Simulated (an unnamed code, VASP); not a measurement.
Given: the input of a run of VASP 6.6.1 on Na2S.

INCAR

```
ALGO = Normal
EDIFF = 1E-6
ENCUT = 500
GGA = PS
GGA_COMPAT = False
ISIF = 2
ISMEAR = -1
LASPH = True
LCHARG = False
LREAL = False
LWAVE = False
NBANDS = 17
NELM = 120
PREC = Accurate
SIGMA = 0.05
```

KPOINTS

```
k-points
0
Gamma
  7 7 7
```

Contents of POSCAR:

```
Na2S
1.0
    0.0000000000      3.2735000000      3.2735000000
    3.2735000000      0.0000000000      3.2735000000
    3.2735000000      3.2735000000      0.0000000000
S Na
1 2
Direct
    0.0024510000     -0.0041760000     -0.0004570000
    0.7428650000      0.7467610000      0.7588160000
    0.2636860000      0.2420640000      0.2423930000
```

Potentials or basis: VASP PAW PBE potentials, release 64 (S, Na_pv).

Run with:

```console
$ cat potpaw_PBE.64/S/POTCAR potpaw_PBE.64/Na_pv/POTCAR > POTCAR
$ mpirun -np 1 vasp_std > vasp.out
```

Task: Set up the same calculation for the unnamed code. Potentials there: all-electron LAPW, scalar-relativistic.

Result: As run (the cutoff follows the program's own potentials):

input.yaml

```yaml
crystal:
  lattice:
    - [0.0, 3.2735, 3.2735]
    - [3.2735, 0.0, 3.2735]
    - [3.2735, 3.2735, 0.0]
  atoms:
    - { symbol: S, position: [0.002451, -0.004176, -0.000457] }
    - { symbol: Na, position: [0.742865, 0.746761, 0.758816] }
    - { symbol: Na, position: [0.263686, 0.242064, 0.242393] }
kpoints:
  mp_grid: { grid: [7, 7, 7] }
scf:
  occupations: { method: fermi_dirac, width: 0.05 }
hamiltonian:
  xc: pbesol
  pseudopotentials: { kind: all_electron, lapw: { basis_error: 0.001 } }
output:
  forces: true
  stress: true
  eigenvalues: true
  populations: true
```

Potentials or basis: all-electron LAPW, scalar-relativistic.

The run is started by

```bash
$ dft run input.yaml --threads 2 --pin off --max-ram 8192MiB --backend cpu --events-out ev --progress --plain --runs-dir out
```

Both were run:

|  | VASP | unnamed code | unnamed code less VASP |
| --- | --- | --- | --- |
| gap on the k mesh at the Fermi level (eV) | 2.33 | 2.33 | +0.001 |
| least direct gap on the mesh (eV) | 2.33 | 2.33 | +0.001 |
| pressure (GPa) | -0.5 | -0.6 | -0.07 |
| traceless stress, the component that is largest in VASP (GPa) | 0.20 | 0.19 | -0.007 |
| rms of the force components (eV/Å) | 0.061 | 0.061 | -0.0006 |

VASP's potentials were made for PBE, not for PBEsol. Atom by atom the forces differ by 0.001 eV/Å (rms over components). The unnamed code ran all-electron here, and VASP with PAW potentials.

Cost of the runs:

|  | VASP | unnamed code |
| --- | --- | --- |
| wall time | not given | 14 s |
| run on | 1 core | 2 threads |
| processor | Intel Xeon 6975P-C (Granite Rapids) | Intel Xeon Platinum 8488C (Sapphire Rapids) |
| launch command | `mpirun -np 1 vasp_std > vasp.out` | `dft run input.yaml --threads 2 --pin off --max-ram 8192MiB --backend cpu --events-out ev --progress --plain --runs-dir out` |

Each run was timed once on a shared host, so it is rough. A run may also have computed things that aren't shown. The unnamed code was a development build. These times show the scale of the cost.
